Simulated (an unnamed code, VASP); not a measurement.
# One calculation of SnH2C, two programs

The input POSCAR:

```
SnH2C
1.0
    3.5757277073      0.0000000000      0.0000000000
   -1.7878638536      3.0966710315      0.0000000000
    0.0000000000      0.0000000000     30.6317333360
C Sn H
1 1 2
Direct
    0.3333333333      0.6666666667      0.3371774672
    0.6666666667      0.3333333333      0.3155127345
    0.3333333333      0.6666666667      0.3729356987
    0.6666666667      0.3333333333      0.2593193414
```

INCAR.step1

```
SYSTEM = SnH2C
PREC = Accurate ; ENCUT = 580
ISMEAR = 0 ; SIGMA = 0.01
LREAL = .False. ; LASPH = .True.
NELM = 120 ; LDIPOL = .True.
IDIPOL = 3 ; DIPOL = 0.5 0.5 0.321
NBANDS = 18 ; GGA = PE
ALGO = Normal ; EDIFF = 1E-5
LWAVE = .True. ; LCHARG = .False.
GGA_COMPAT = .False. ; NELMDL = -8
```

The input INCAR.step2:

```
SYSTEM = SnH2C
PREC = Accurate ; ENCUT = 580
EDIFF = 1E-6 ; ISMEAR = 0
SIGMA = 0.01 ; LREAL = .False.
LASPH = .True. ; NELM = 120
ALGO = Normal ; ISIF = 2
LWAVE = .False. ; LCHARG = .False.
LDIPOL = .True. ; IDIPOL = 3
DIPOL = 0.5 0.5 0.321 ; METAGGA = R2SCAN
LMIXTAU = .True. ; NBANDS = 18
ISTART = 1 ; GGA_COMPAT = .False.
```

File KPOINTS:

```
regular mesh
0
Gamma
  5 5 1
  0 0 0
```

Input for the unnamed code:

```yaml
crystal:
  lattice:
    - [3.5757277073, 0.0, 0.0]
    - [-1.7878638536, 3.0966710315, 0.0]
    - [0.0, 0.0, 30.631733336]
  atoms:
    - { symbol: C, position: [0.3333333333, 0.6666666667, 0.3371774672] }
    - { symbol: Sn, position: [0.6666666667, 0.3333333333, 0.3155127345] }
    - { symbol: H, position: [0.3333333333, 0.6666666667, 0.3729356987] }
    - { symbol: H, position: [0.6666666667, 0.3333333333, 0.2593193414] }
  periodic: [true, true, false]
kpoints:
  mp_grid: { grid: [5, 5, 1] }
hamiltonian:
  xc: r2scan
scf:
  occupations: { method: fixed }
  n_extra_bands: 5
output:
  forces: true
  stress: true
  eigenvalues: true
```

Alike in both runs: task single point; functional r2SCAN; k mesh 5 × 5 × 1; no spin polarisation.

|  | VASP | unnamed code |
| --- | --- | --- |
| version | VASP 6.6.1 | unnamed code |
| potentials or method | VASP PAW PBE potentials, release 64 (C, Sn_d, H) | plane waves |
| plane-wave cutoff (eV) | 580 | 500 |
| occupations | gaussian, width 0.01 eV | fixed |
| valence electrons in the cell | 20 | 20 |

```tsv
	VASP	unnamed code	unnamed code less VASP
gap on the k mesh at the Fermi level (eV)	2.60	2.60	-0.009
rms of the force components (eV/Å)	0.028	0.001	-0.0267
```

VASP's potentials were made for PBE, not for r2SCAN. Atom by atom the forces differ by 0.027 eV/Å (rms over components).

Time and hardware:

|  | unnamed code | VASP |
| --- | --- | --- |
| wall time | 7.2 s | not given |
| run on | 4 threads | 1 core |
| processor | Arm Neoverse N1 | AMD EPYC (Zen 3) |
| launch command | `dft run input.yaml --threads 4 --pin off --max-ram 4608MiB --backend cpu --events-out ev --progress --plain --runs-dir out` | `mpirun -np 1 vasp_std > vasp.out` |

Each run was timed once on a host shared with other jobs, which can slow it. A time includes anything else that the run computed. The unnamed code was a development build.
